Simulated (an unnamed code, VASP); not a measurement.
# One calculation of ZrF3, two programs

File INCAR:

```
SYSTEM = ZrF3
  ALGO = Normal
  EDIFF = 1E-7
  EDIFFG = -0.04
  ENCUT = 1350
  GGA = PE
  GGA_COMPAT = .False.
  IBRION = 2
  ISIF = 3
  ISMEAR = 0
  LASPH = .True.
  LCHARG = .False.
  LREAL = .False.
  LWAVE = .False.
  NELM = 120
  NELMIN = 4
  NSW = 90
  PREC = Accurate
  SIGMA = 0.1
```

KPOINTS

```
k-points
0
Gamma
  8 8 2
  0 0 0
```

POSCAR

```
ZrF3
1.0
    1.4987235400     -2.0638634800      0.0000000000
    1.4987235400      2.0638634800      0.0000000000
    0.0000000000      0.0000000000      8.2388168900
Zr F
1 3
Direct
    0.0000000000      0.0000000000      0.0000000000
    0.5000000000      0.5000000000      0.7470129700
    0.0000000000      0.0000000000      0.5000000000
    0.5000000000      0.5000000000      0.2529870300
```

Input for the unnamed code:

```yaml
crystal:
  lattice:
    - [1.49872354, -2.06386348, 0.0]
    - [1.49872354, 2.06386348, 0.0]
    - [0.0, 0.0, 8.23881689]
  atoms:
    - { symbol: Zr, position: [0.0, 0.0, 0.0] }
    - { symbol: F, position: [0.5, 0.5, 0.74701297] }
    - { symbol: F, position: [0.0, 0.0, 0.5] }
    - { symbol: F, position: [0.5, 0.5, 0.25298703] }
basis:
  ecutwfc: 420
kpoints:
  mp_grid: { grid: [8, 8, 2] }
hamiltonian:
  xc: pbe
scf:
  occupations: { method: gaussian, width: 0.1 }
  lower_state_search: "off"
output:
  forces: true
  stress: true
  eigenvalues: true
relax:
  adjacent_minimum: "off"
  f_tol: 0.04
  max_steps: 70
  cell: { stress_tol: 0.4 }
```

Change from the starting cell: species swapped into the VFe3 type (Cmmm, No. 65).

Alike in both runs: task relaxation of cell and atoms; functional PBE; k mesh 8 × 8 × 2; occupations gaussian, width 0.1 eV; no spin polarisation.

|  | VASP | unnamed code |
| --- | --- | --- |
| version | VASP 6.6.1 | unnamed code |
| potentials or method | VASP PAW PBE potentials, release 64 (Zr_sv, F_h) | scalar-relativistic, plane waves, PAW |
| plane-wave cutoff (eV) | 1350 | 420 |
| valence electrons in the cell | 33 | 33 |

VASP gave:

| Quantity | Value |
| --- | --- |
| gap on the k mesh at the Fermi level, each at its own relaxed structure (eV) | none |
| relaxed volume (Å³/atom) | 10.45 |
| relaxed length of the cell vector where the two differ most in proportion (Å) | 3.056 |

Estimate the unnamed code's values.

gap on the k mesh at the Fermi level, each at its own relaxed structure (eV): none; relaxed volume (Å³/atom): 10.61; relaxed length of the cell vector where the two differ most in proportion (Å): 3.085.

A gap of «none» marks a metal or a gap that the smearing closes.

The k mesh is coarse, so the values compare programs but aren't converged. Noted on VASP's run: the volume moved by over 15 %.

How long it took:

|  | unnamed code | VASP |
| --- | --- | --- |
| wall time | 72 s | not given |
| run on | 1 thread | 1 core |
| processor | Intel Xeon Platinum 8259CL (Skylake/Cascade Lake) | AMD EPYC 9R45 (Zen 5) |
| launch command | `dft run input.yaml --threads 1 --pin off --max-ram 2048MiB --backend cpu --events-out ev --progress --plain --runs-dir out` | `mpirun -np 1 vasp_std > vasp.out` |

Each time is that of a single run on a shared host, so it is rough. The unnamed code's time covers its whole relaxation, of 25 steps. The unnamed code was a development build. These times show the scale of the cost.
